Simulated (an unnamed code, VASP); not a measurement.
**Two plane-wave programs on Cs2SnI6**

POSCAR

```
Cs2SnI6
1.0
    0.0000000000      5.9203882949      5.9203882949
    5.9203882949      0.0000000000      5.9203882949
    5.9203882949      5.9203882949      0.0000000000
Cs Sn I
2 1 6
Direct
    0.2500000000      0.2500000000      0.2500000000
    0.7500000000      0.7500000000      0.7500000000
    0.0000000000      0.0000000000      0.0000000000
    0.2436476537      0.7563523463      0.7563523463
    0.2436476537      0.7563523463      0.2436476537
    0.7563523463      0.2436476537      0.7563523463
    0.7563523463      0.2436476537      0.2436476537
    0.7563523463      0.7563523463      0.2436476537
    0.2436476537      0.2436476537      0.7563523463
```

The input INCAR.step1:

```
SYSTEM = Cs2SnI6
PREC = Accurate
ENCUT = 550
ISMEAR = 0
SIGMA = 0.01
LREAL = .FALSE.
LASPH = .TRUE.
NELM = 120
NBANDS = 47
GGA = PE
ALGO = Normal
EDIFF = 1E-5
LWAVE = .TRUE.
LCHARG = .FALSE.
GGA_COMPAT = .FALSE.
```

File INCAR.step2:

```
SYSTEM = Cs2SnI6
PREC = Accurate
ENCUT = 550
EDIFF = 1E-6
ISMEAR = 0
SIGMA = 0.01
LREAL = .FALSE.
LASPH = .TRUE.
NELM = 120
ALGO = Normal
ISIF = 2
LWAVE = .FALSE.
LCHARG = .FALSE.
METAGGA = R2SCAN
LMIXTAU = .TRUE.
NBANDS = 47
ISTART = 1
GGA_COMPAT = .FALSE.
```

File KPOINTS:

```
Automatic mesh
0
G
  4 4 4
  0 0 0
```

Input for the unnamed code:

```yaml
crystal:
  lattice:
    - [0.0, 5.9203882949, 5.9203882949]
    - [5.9203882949, 0.0, 5.9203882949]
    - [5.9203882949, 5.9203882949, 0.0]
  atoms:
    - { symbol: Cs, position: [0.25, 0.25, 0.25] }
    - { symbol: Cs, position: [0.75, 0.75, 0.75] }
    - { symbol: Sn, position: [0.0, 0.0, 0.0] }
    - { symbol: I, position: [0.2436476537, 0.7563523463, 0.7563523463] }
    - { symbol: I, position: [0.2436476537, 0.7563523463, 0.2436476537] }
    - { symbol: I, position: [0.7563523463, 0.2436476537, 0.7563523463] }
    - { symbol: I, position: [0.7563523463, 0.2436476537, 0.2436476537] }
    - { symbol: I, position: [0.7563523463, 0.7563523463, 0.2436476537] }
    - { symbol: I, position: [0.2436476537, 0.2436476537, 0.7563523463] }
kpoints:
  mp_grid: { grid: [4, 4, 4] }
  band_path:
    path:
      - [0.0, 0.0, 0.0]
      - [0.5, 0.0, 0.5]
      - [0.625, 0.25, 0.625]
      - [0.375, 0.375, 0.75]
      - [0.5, 0.5, 0.5]
      - [0.5, 0.25, 0.75]
    npoints: 1
hamiltonian:
  xc: r2scan
scf:
  occupations: { method: fixed }
  n_extra_bands: 6
output:
  forces: true
  stress: true
  eigenvalues: true
```

Alike in both runs: task single point; functional r2SCAN; k mesh 4 × 4 × 4; no spin polarisation.

|  | VASP | unnamed code |
| --- | --- | --- |
| version | VASP 6.6.1 | unnamed code |
| potentials or method | VASP PAW PBE potentials, release 64 (Cs_sv, Sn_d, I) | plane waves, PAW |
| plane-wave cutoff (eV) | 550 | 500 |
| occupations | gaussian, width 0.01 eV | fixed |
| valence electrons in the cell | 74 | 134 |

```csv
,VASP,unnamed code,unnamed code less VASP
gap on the k mesh at the Fermi level (eV),0.46,0.46,+0.003
pressure (GPa),0.0,0.0,0.00
```

VASP's potentials were made for PBE, not for r2SCAN. VASP's potentials hold 74 valence electrons a cell and the unnamed code's 134, so a difference there can come from the potentials and not from the codes.

Neither program's run includes spin-orbit coupling.

How long it took:

|  | unnamed code | VASP |
| --- | --- | --- |
| wall time | 25 s | not given |
| run on | 2 threads | 1 core |
| processor | Arm Neoverse V2 | Intel Xeon 6975P-C (Granite Rapids) |
| launch command | `dft run input.yaml --threads 2 --pin off --max-ram 3686MiB --backend cpu --events-out ev --progress --plain --runs-dir out` | `mpirun -np 1 vasp_std > vasp.out` |

Each time is that of a single run on a host shared with other jobs, which can slow it. A time includes anything else that the run computed. The unnamed code was a development build. These times show the scale of the cost.
